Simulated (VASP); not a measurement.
Here is a VASP 6.6.1 calculation.

The input INCAR:

```
PREC     = Accurate       # precision mode
ENCUT    = 600            # plane-wave cutoff, eV
EDIFF    = 1E-7           # SCF threshold, eV
ISMEAR   = 0              # smearing method
SIGMA    = 0.1            # smearing width, eV
LREAL    = False          # projectors in reciprocal space
LASPH    = True           # aspherical terms in the spheres
NELM     = 120            # most SCF steps
ALGO     = Normal         # electronic algorithm
ISIF     = 3              # what is computed and relaxed
LWAVE    = False          # write WAVECAR
LCHARG   = False          # write CHGCAR
GGA      = PE             # functional
IBRION   = 2              # ionic algorithm
NSW      = 100            # ionic steps
EDIFFG   = -0.002         # ionic threshold
GGA_COMPAT= False        
NELMIN   = 4
```

Contents of KPOINTS:

```
Automatic mesh
0
Gamma
  18 18 18
```

POSCAR

```
MnO
1.0
    0.0000000000      2.0514998023      2.0514998023
    2.0514998023      0.0000000000      2.0514998023
    2.0514998023      2.0514998023      0.0000000000
Mn O
1 1
Direct
    0.0000000000      0.0000000000      0.0000000000
    0.5000000000      0.5000000000      0.5000000000
```

Potentials or basis: VASP PAW PBE potentials, release 64 (Mn_pv, O).

The run is started by

```console
$ cat potpaw_PBE.64/Mn_pv/POTCAR potpaw_PBE.64/O/POTCAR > POTCAR
$ mpirun -np 1 vasp_std > vasp.out
```

(1) Estimate the space group after relaxing (to 0.1 Å).

(2) Estimate the relaxed volume.

(3) Estimate the relaxed cell.

(4) Estimate the band gap on the k mesh.

Answers

(1) Fm-3m (No. 225).

(2) 8.66 Å³/atom.

(3) a = 2.904 Å, b = 2.904 Å, c = 2.904 Å, α = 60.00°, β = 60.00°, γ = 60.00°.

(4) zero (an odd number of electrons rules out a gap without spin polarisation).

Caveat: an odd number of electrons without spin polarisation forces a metal; a magnetic or distorted state may lie lower; the run has no spin polarisation; semilocal functionals often make such compounds metallic where correlation or magnetic order opens a gap, which also shifts bond lengths.

Time and hardware: the PBE cell relaxation behind this (2 atoms in its input) took 84 s (wall time) on one MPI rank of Intel Xeon 8481C. The host was shared with other jobs, which can slow a run.
